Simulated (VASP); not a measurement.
Wanted: the native input for a VASP 6.6.1 run.

| Quantity | Value |
| --- | --- |
| Task | single point |
| Functional | PBE |
| Potentials or basis | VASP PAW PBE potentials, release 64 (Cd) |
| Cutoff | 520 eV |
| k mesh | 18 × 18 × 18 |
| Occupations | gaussian, width 0.15 eV |
| Spin | no spin polarisation |
| Dipole correction | no |
| Further INCAR settings | ALGO = Normal; EDIFF = 1e-06; NBANDS = 12 |

The structure of Cd lies in POSCAR:

```
Cd
1.0
    0.0000000000      2.1410486412      2.4986037642
    2.1410486412      0.0000000000      2.4986037642
    2.1410486412      2.1410486412      0.0000000000
Cd
1
Direct
    0.0000000000      0.0000000000      0.0000000000
```

The input as run:

INCAR

```
SYSTEM = Cd
PREC = Accurate
ENCUT = 520
EDIFF = 1E-6
ISMEAR = 0
SIGMA = 0.15
LREAL = .FALSE.
LASPH = .TRUE.
NELM = 100
ALGO = Normal
ISIF = 2
LWAVE = .FALSE.
LCHARG = .FALSE.
GGA = PE
NBANDS = 12
```

KPOINTS

```
regular mesh
0
G
  18 18 18
  0 0 0
```

Potentials or basis: VASP PAW PBE potentials, release 64 (Cd).

Launch:

```console
$ cat potpaw_PBE.64/Cd/POTCAR > POTCAR
$ mpirun -np 1 vasp_std > vasp.out
```

It gave:

The pressure is 1.2 GPa and the band gap on the k mesh is zero (bands 6 and 7 overlap by 3.08 eV).

Wall time 100 s on 1 thread of AMD EPYC 7R13, on a shared host, peak memory 0.24 GiB.
